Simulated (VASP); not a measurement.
# BAs (F-43m) in VASP: a series of runs

Runs on BAs. Level: PBE. Tasks: single point.

Program: VASP 6.6.1. These are calculated values, not measurements. Logs are shortened: lines on timing, memory, paths and dates and some standing lists are left out, and cuts for length are marked.

## Step 1: The cell of the first run

The structure is cubic, space group F-43m (No. 216). Conventional cell: a = 4.809 Å, b = 4.809 Å, c = 4.809 Å, α = 90.00°, β = 90.00°, γ = 90.00°. Within 2.8 Å of B (site symmetry -43m) lie 4 As at 2.08 Å. Within 2.8 Å of As (site symmetry -43m) lie 4 B at 2.08 Å.

## Step 2: Single point, PBE

File INCAR:

```
SYSTEM = BAs
PREC = Accurate
ENCUT = 500
EDIFF = 1E-6
ISMEAR = 0
SIGMA = 0.02
LREAL = .FALSE.
LASPH = .TRUE.
NELM = 120
ALGO = Normal
ISIF = 2
LWAVE = .FALSE.
LCHARG = .FALSE.
GGA = PE
NBANDS = 16
GGA_COMPAT = .FALSE.
```

File KPOINTS:

```
Automatic mesh
0
G
  8 6 8
  0 0 0
```

File POSCAR:

```
BAs
1.0
    3.4005398729      0.0000000000      0.0000000000
    0.0000000000      4.8090896735      0.0000000000
    0.0000000000      0.0000000000      3.4005398729
B As
2 2
Direct
    0.0000000000      0.0000000000     -0.0000073500
    0.5000000000      0.5000000000      0.4999926500
    0.5000000000      0.2500000000     -0.0000073500
    0.0000000000      0.7500000000      0.4999926500
```

Potentials or basis: VASP PAW PBE potentials, release 64 (B, As).

Run with:

```console
cat potpaw_PBE.64/B/POTCAR potpaw_PBE.64/As/POTCAR > POTCAR
mpirun -np 1 vasp_std > vasp.out
```

OUTCAR:

```text
SYSTEM = BAs
   PREC = Accurate
   ENCUT = 500
   EDIFF = 1E-6
   ISMEAR = 0
   LREAL = .FALSE.
   LASPH = .TRUE.
   NELM = 120
   ISIF = 2
   GGA = PE

 ion  position               nearest neighbor table
   1  0.000  0.000  1.000-   3 2.08   4 2.08   4 2.08   3 2.08
   2  0.500  0.500  0.500-   3 2.08   4 2.08   3 2.08   4 2.08
   3  0.500  0.250  1.000-   1 2.08   2 2.08   2 2.08   1 2.08
   4  0.000  0.750  0.500-   1 2.08   2 2.08   1 2.08   2 2.08

  LATTYP: Found a simple tetragonal cell.
 ALAT       =     3.4005398729
 C/A-ratio  =     1.4142135817

  Lattice vectors:

 A1 = (  -3.4005398729,   0.0000000000,   0.0000000000)
 A2 = (   0.0000000000,   0.0000000000,   3.4005398729)
 A3 = (   0.0000000000,   4.8090896735,   0.0000000000)

Analysis of symmetry for initial positions (statically):
=====================================================================
 Subroutine PRICEL returns following result:

  LATTYP: Found a face centered cubic cell.
 ALAT       =     4.8090896406

  Lattice vectors:

 A1 = (  -1.7002699364,   2.4045448368,   1.7002699364)
 A2 = (   0.0000000000,   0.0000000000,   3.4005398729)
 A3 = (   1.7002699365,   2.4045448367,   1.7002699365)

   2 primitive cells build up your supercell.

 Routine SETGRP: Setting up the symmetry group for a
 simple tetragonal supercell.

 Subroutine GETGRP returns: Found  8 space group operations
 (whereof  2 operations were pure point group operations)
 out of a pool of 16 trial point group operations.

The static configuration has the point symmetry C_1h.
 The point group associated with its full space group is D_2d.

Analysis of symmetry for dynamics (positions and initial velocities):
=====================================================================
 Subroutine PRICEL returns following result:

  LATTYP: Found a face centered cubic cell.
 ALAT       =     4.8090896406

  Lattice vectors:

 A1 = (  -1.7002699364,   2.4045448368,   1.7002699364)
 A2 = (   0.0000000000,   0.0000000000,   3.4005398729)
 A3 = (   1.7002699365,   2.4045448367,   1.7002699365)

   2 primitive cells build up your supercell.

 Routine SETGRP: Setting up the symmetry group for a
 simple tetragonal supercell.

 Subroutine GETGRP returns: Found  8 space group operations
 (whereof  2 operations were pure point group operations)
 out of a pool of 16 trial point group operations.

The dynamic configuration has the point symmetry C_1h.
 The point group associated with its full space group is D_2d.

 Subroutine INISYM returns: Found  8 space group operations
 (whereof  2 operations are pure point group operations),
 and found     2 'primitive' translations

----------------------------------------------------------------------------------------

                                     Primitive cell

  volume of cell :      27.8054

  direct lattice vectors                    reciprocal lattice vectors
    -1.700269936  2.404544837  1.700269936    -0.294070953  0.207939562  0.000000000
     0.000000000  0.000000000  3.400539873    -0.000000000 -0.207939562  0.294070953
     1.700269936  2.404544837  1.700269936     0.294070953  0.207939562 -0.000000000

  length of vectors
     3.400539896  3.400539873  3.400539896     0.360161889  0.360161889  0.360161889

  position of ions in fractional coordinates (direct lattice)
     0.000000000  0.999992650  1.000000000
     0.750000000  0.749992650  0.750000000

  ion indices of the primitive-cell ions
   primitive index   ion index
                 1           1
                 2           3

----------------------------------------------------------------------------------------

 KPOINTS: Automatic mesh

Automatic generation of k-mesh.
 Grid dimensions read from file:
 generate k-points for:    8    6    8

 Generating k-lattice:

  Cartesian coordinates                     Fractional coordinates (reciprocal lattice)
     0.036758869  0.000000000  0.000000000     0.125000000  0.000000000  0.000000000
     0.000000000  0.034656594  0.000000000     0.000000000  0.166666667  0.000000000
     0.000000000  0.000000000  0.036758869     0.000000000  0.000000000  0.125000000

  Length of vectors
     0.036758869  0.034656594  0.036758869

  Shift w.r.t. Gamma in fractional coordinates (k-lattice)
     0.000000000  0.000000000  0.000000000

 Subroutine IBZKPT returns following result:
 ===========================================

 Found     60 irreducible k-points:

 Following reciprocal coordinates:
            Coordinates               Weight
  0.000000  0.000000  0.000000      1.000000
  0.125000  0.000000  0.000000      4.000000
  0.250000  0.000000  0.000000      4.000000
  0.375000  0.000000  0.000000      4.000000
  0.500000  0.000000  0.000000      2.000000
  0.000000  0.166667  0.000000      2.000000
[... 16 lines left out ...]
  0.375000  0.000000  0.125000      8.000000
  0.500000  0.000000  0.125000      4.000000
 [... further k-points ...]
   k-points           NKPTS =     60   k-points in BZ     NKDIM =     60   number of bands    NBANDS=     16
   number of dos      NEDOS =    301   number of ions     NIONS =      4
   total plane-waves  NPLWV =  28224
   dimension x,y,z NGX =    28 NGY =   36 NGZ =   28
   dimension x,y,z NGXF=    56 NGYF=   72 NGZF=   56
   ions per type =               2   2
   NGX,Y,Z   is equivalent  to a cutoff of  13.69, 12.44, 13.69 a.u.
   NGXF,Y,Z  is equivalent  to a cutoff of  27.38, 24.89, 27.38 a.u.
 SYSTEM =  BAs
   PREC   = accura    normal or accurate (medium, high low for compatibility)
   ISTART =      0    job   : 0-new  1-cont  2-samecut
   ICHARG =      2    charge: 1-file 2-atom 10-const
   ISPIN  =      1    spin polarized calculation?
   LNONCOLLINEAR =      F non collinear calculations
   LSORBIT =      F    spin-orbit coupling
   LASPH  =      T    aspherical Exc in radial PAW
   ENCUT  =  500.0 eV  36.75 Ry    6.06 a.u.   6.20  8.77  6.20*2*pi/ulx,y,z
   NELM   =    120;   NELMIN=  2; NELMDL= -5     # of ELM steps
   EDIFF  = 0.1E-05   stopping-criterion for ELM
   LREAL  =      F    real-space projection
   EDIFFG = 0.1E-04   stopping-criterion for IOM
   NSW    =      0    number of steps for IOM
   IBRION =     -1    ionic relax: 0-MD 1-quasi-New 2-CG
   NFREE  =      0    steps in history (QN), initial steepest desc. (CG)
   ISIF   =      2    stress and relaxation
   ISYM   =      2    0-nonsym 1-usesym 2-fastsym
   POTIM  = 0.5000    time-step for ionic-motion
   TEBEG  =    0.0;   TEEND  =   0.0 temperature during run
   PSTRESS=    0.0 pullay stress
   NELECT =      16.0000    total number of electrons
   NUPDOWN=      -1.0000    fix difference up-down
   EMIN   =  10.00;   EMAX   =-10.00  energy-range for DOS
   EFERMI =   0.00;   METHOD = LEGACY
   ISMEAR =     0;   SIGMA  =   0.02  broadening in eV -4-tet -1-fermi 0-gaus
   EFERMI_NEDOS =   21; number of points for ismear=-14 and -15
   IALGO  =     38    algorithm
   IMIX   =      4    mixing-type and parameters
     AMIX     =   0.40;   BMIX     =  1.00
     AMIX_MAG =   1.60;   BMIX_MAG =  1.00
  volume/ion in A,a.u.               =      13.90        93.82
  Fermi-wavevector in a.u.,A,eV,Ry     =   1.080758  2.042337 15.892132  1.168039
  Thomas-Fermi vector in A             =   2.216758
   LORBIT       =      0    0 simple, 1 ext, 2 COOP (PROOUT), +10 PAW based schemes
   GGA     = PE    functional components
   LHFCALC =     F    Hartree Fock is set to
   AEXX    =    0.0000 exact exchange contribution
   IVDW    =     0    specifies the selected vdW correction
   LEPSILON=     F    determine dielectric tensor
   LRPA    =     F    only Hartree local field effects (RPA)
 non-spin polarized calculation
 Gauss-broadening in eV      SIGMA  =   0.02
  energy-cutoff  :      500.00
  volume of cell :       55.61
 maximum number of plane-waves:      1436
 NGX is ok and might be reduce to    28

 number of electron      16.0000001 magnetization

 Free energy of the ion-electron system (eV)
  ---------------------------------------------------
  ext. energy  EPLUGINS =         0.00000000
  ---------------------------------------------------
  free energy    TOTEN  =       -22.82533644 eV

  energy without entropy =      -22.82533644  energy(sigma->0) =      -22.82533644

 E-fermi :   6.0259     XC(G=0): -10.4974

 val. band max:        5.9066621914   @ k =   0.0000   0.0000   0.0000
 cond. band min:       7.1107134084   @ k =   0.0000   0.1667   0.0000
 fundamental gap:      1.2040512170
 Fermi energy:         6.0259026851

 k-point     1 :       0.0000    0.0000    0.0000
  band No.  band energies     occupation
      1      -9.3130      2.00000
      2      -5.2282      2.00000
      3      -2.5125      2.00000
      4       1.9098      2.00000
      5       1.9098      2.00000
      6       5.9066      2.00000
[... 8 lines left out ...]
     15      15.3928      0.00000
     16      17.0822      0.00000

 k-point     2 :       0.1250    0.0000    0.0000
  band No.  band energies     occupation
      1      -9.1450      2.00000
      2      -5.1971      2.00000
      3      -2.4091      2.00000
      4       1.1001      2.00000
      5       2.0587      2.00000
      6       4.6708      2.00000
[... 8 lines left out ...]
     15      16.0581      0.00000
     16      16.4285      0.00000

 k-point     3 :       0.2500    0.0000    0.0000
  band No.  band energies     occupation
      1      -8.6491      2.00000
      2      -5.2725      2.00000
      3      -2.1436      2.00000
      4       0.0864      2.00000
      5       2.4915      2.00000
      6       2.6684      2.00000
[... 8 lines left out ...]
     15      14.9877      0.00000
     16      15.4948      0.00000

 k-point     4 :       0.3750    0.0000    0.0000
  band No.  band energies     occupation
      1      -7.8555      2.00000
      2      -5.8471      2.00000
      3      -1.6574      2.00000
      4       0.0810      2.00000
      5       0.8189      2.00000
      6       2.1982      2.00000
[... 8 lines left out ...]
     15      13.3990      0.00000
     16      14.5791      0.00000

 k-point     5 :       0.5000    0.0000    0.0000
  band No.  band energies     occupation
      1      -6.8474      2.00000
      2      -6.8474      2.00000
      3      -0.6667      2.00000
      4      -0.6667      2.00000
      5       0.9193      2.00000
      6       0.9193      2.00000
[... 8 lines left out ...]
     15      13.1785      0.00000
     16      13.1785      0.00000

 k-point     6 :       0.0000    0.1667    0.0000
  band No.  band energies     occupation
      1      -9.1634      2.00000
      2      -5.9131      2.00000
      3      -1.6422      2.00000
      4       2.0640      2.00000
      5       2.0640      2.00000
      6       5.1716      2.00000
[... 8 lines left out ...]
     15      15.9971      0.00000
     16      16.3962      0.00000
[... 267 lines left out ...]
 k-point    21 :       0.1250    0.0000    0.1250
  band No.  band energies     occupation
      1      -8.9774      2.00000
      2      -5.1547      2.00000
      3      -2.3183      2.00000
      4       1.1915      2.00000
      5       1.3097      2.00000
      6       4.4433      2.00000
[... 8 lines left out ...]
     15      15.4410      0.00000
     16      15.7418      0.00000

 k-point    22 :       0.2500    0.0000    0.1250
  band No.  band energies     occupation
      1      -8.4827      2.00000
      2      -5.1907      2.00000
      3      -2.1003      2.00000
      4       0.2324      2.00000
      5       1.6951      2.00000
      6       2.5802      2.00000
[... 8 lines left out ...]
     15      13.8022      0.00000
     16      14.3199      0.00000

 k-point    23 :       0.3750    0.0000    0.1250
  band No.  band energies     occupation
      1      -7.6922      2.00000
      2      -5.7154      2.00000
      3      -1.6768      2.00000
      4       0.2258      2.00000
      5       0.7516      2.00000
      6       2.2680      2.00000
[... 8 lines left out ...]
     15      12.9900      0.00000
     16      14.9857      0.00000

 k-point    24 :       0.5000    0.0000    0.1250
  band No.  band energies     occupation
      1      -6.6921      2.00000
      2      -6.6921      2.00000
      3      -0.7171      2.00000
      4      -0.7171      2.00000
      5       1.0418      2.00000
      6       1.0418      2.00000
[... 8 lines left out ...]
     15      14.3132      0.00000
     16      14.3132      0.00000

 [... further k-points ...]

------------------------ aborting loop because EDIFF is reached ----------------------------------------

  FORCE on cell =-STRESS in cart. coord.  units (eV):
  Direction    XX          YY          ZZ          XY          YZ          ZX
  --------------------------------------------------------------------------------------
  -------------------------------------------------------------------------------------
  Total        0.2200460      0.2048148      0.2200460      0.0000000      0.0000000      0.0000000
  in kB        6.3396523      5.9008320      6.3396523      0.0000000      0.0000000      0.0000000
  external PRESSURE =       6.1933788 kB  Pullay stress =       0.0000000 kB

 VOLUME and BASIS-vectors are now :
 -----------------------------------------------------------------------------
  energy-cutoff  :      500.00
  volume of cell :       55.61
      direct lattice vectors                 reciprocal lattice vectors
     3.400539873  0.000000000  0.000000000     0.294070953  0.000000000  0.000000000
     0.000000000  4.809089673  0.000000000     0.000000000  0.207939562  0.000000000
     0.000000000  0.000000000  3.400539873     0.000000000  0.000000000  0.294070953

 POSITION                                       TOTAL-FORCE (eV/Angst)
 -----------------------------------------------------------------------------------
      0.00000      0.00000      3.40051         0.000000     -0.000000     -0.000000
      1.70027      2.40454      1.70024         0.000000     -0.000000      0.000000
      1.70027      1.20227      3.40051        -0.000000      0.000000     -0.000000
      0.00000      3.60682      1.70024        -0.000000     -0.000000     -0.000000
 -----------------------------------------------------------------------------------
    total drift:                                0.000000     -0.000000     -0.000000

  FREE ENERGIE OF THE ION-ELECTRON SYSTEM (eV)
  ---------------------------------------------------
  free  energy   TOTEN  =       -22.8253364353 eV

  energy  without entropy=      -22.8253364353  energy(sigma->0) =      -22.82533644
```

Run time: 39 s. Hardware: 1 thread of Intel Xeon 8259CL, shared host; peak memory 0.19 GiB.

What came out:

- Free energy: -22.8253 eV
- Pressure: 0.6 GPa
- Band gap on the k mesh: 1.20 eV

Levels at points of the mesh, in eV from the valence-band top:
| k point | band 6 | band 7 | band 8 | band 9 | band 10 | band 11 |
| --- | --- | --- | --- | --- | --- | --- |
| (0.00, 0.00, 0.00) | 0.00 | 0.00 | 0.00 | 1.45 | 1.46 | 3.25 |
| (0.50, 0.00, 0.00) | -4.99 | -1.93 | -1.93 | 3.47 | 3.47 | 6.04 |
| (0.00, 0.50, 0.00) | -2.65 | -2.65 | -2.65 | 1.66 | 1.66 | 4.48 |
| (0.50, 0.50, 0.00) | -1.79 | -1.79 | -1.79 | 2.58 | 2.58 | 4.76 |
| (0.50, 0.00, 0.50) | -4.00 | -4.00 | -4.00 | 1.45 | 1.45 | 1.46 |
| (0.50, 0.50, 0.50) | -5.37 | -5.08 | -5.08 | 5.24 | 5.24 | 5.83 |

A k mesh can miss the band edges.

[end of part 1 of 2]
